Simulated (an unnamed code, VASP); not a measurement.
## RbNa2: VASP beside the unnamed code

INCAR

```
SYSTEM = RbNa2
  PREC = Accurate
  ENCUT = 520
  EDIFF = 1E-6
  ISMEAR = 0
  SIGMA = 0.1
  LREAL = .FALSE.
  LASPH = .TRUE.
  NELM = 100
  ALGO = Normal
  ISIF = 2
  LWAVE = .FALSE.
  LCHARG = .FALSE.
  GGA = PE
  NBANDS = 32
```

The input KPOINTS:

```
Automatic mesh
0
G
  4 4 2
  0 0 0
```

Contents of POSCAR:

```
RbNa2
1.0
    3.8885786000      0.0000000000      0.0000000000
    0.0000000000      3.8885786000      0.0000000000
    0.0000000000      0.0000000000     11.2138198400
Rb Na
2 4
Direct
    0.0000000000      0.0000000000      0.0000000000
    0.5000000000      0.5000000000      0.5000000000
    0.0000000000      0.5000000000      0.1250000000
    0.0000000000      0.5000000000      0.6250000000
    0.5000000000      0.0000000000      0.3750000000
    0.5000000000      0.0000000000      0.8750000000
```

Input for the unnamed code:

```yaml
crystal:
  lattice:
    - [3.8885786, 0.0, 0.0]
    - [0.0, 3.8885786, 0.0]
    - [0.0, 0.0, 11.21381984]
  atoms:
    - { symbol: Rb, position: [0.0, 0.0, 0.0] }
    - { symbol: Rb, position: [0.5, 0.5, 0.5] }
    - { symbol: Na, position: [0.0, 0.5, 0.125] }
    - { symbol: Na, position: [0.0, 0.5, 0.625] }
    - { symbol: Na, position: [0.5, 0.0, 0.375] }
    - { symbol: Na, position: [0.5, 0.0, 0.875] }
basis:
  ecutwfc: 420
kpoints:
  mp_grid: { grid: [4, 4, 2] }
hamiltonian:
  xc: pbe
scf:
  occupations: { method: gaussian, width: 0.1 }
  lower_state_search: "off"
output:
  forces: true
  stress: true
  eigenvalues: true
```

Change from the starting cell: species swapped into the ZnCl2 type (P4_2/nmc, No. 137).

Alike in both runs: task single point; functional PBE; k mesh 4 × 4 × 2; occupations gaussian, width 0.1 eV; no spin polarisation.

|  | VASP | unnamed code |
| --- | --- | --- |
| version | VASP 6.6.1 | unnamed code |
| potentials or method | VASP PAW PBE potentials, release 64 (Rb_sv, Na_pv) | scalar-relativistic, plane waves, PAW |
| plane-wave cutoff (eV) | 520 | 420 |
| valence electrons in the cell | 46 | 54 |

|  | VASP | unnamed code | unnamed code less VASP |
| --- | --- | --- | --- |
| gap on the k mesh at the Fermi level (eV) | none | none | - |
| pressure (GPa) | 15.2 | 15.1 | -0.16 |
| traceless stress, the component that is largest in VASP (GPa) | -1.58 | -1.58 | +0.001 |
| rms of the force components (eV/Å) | 1.519 | 1.505 | -0.0139 |

Atom by atom the forces differ by 0.014 eV/Å (rms over components). A gap of «none» marks a metal or a gap that the smearing closes. The functional is the same, so the differences come from potentials, cutoffs and numerics. VASP's potentials hold 46 valence electrons a cell and the unnamed code's 54, so a difference there can come from the potentials and not from the codes.

The k mesh is coarse, so the values compare programs but aren't converged.

How long it took:

- unnamed code: 8.3 s of wall time on 1 thread of an Arm Neoverse N1, started by `dft run input.yaml --threads 1 --pin off --max-ram 2560MiB --backend cpu --events-out ev --progress --plain --runs-dir out`.

Each run was timed once on a host shared with other jobs, which can slow it. A time includes anything else that the run computed. The unnamed code was a development build.
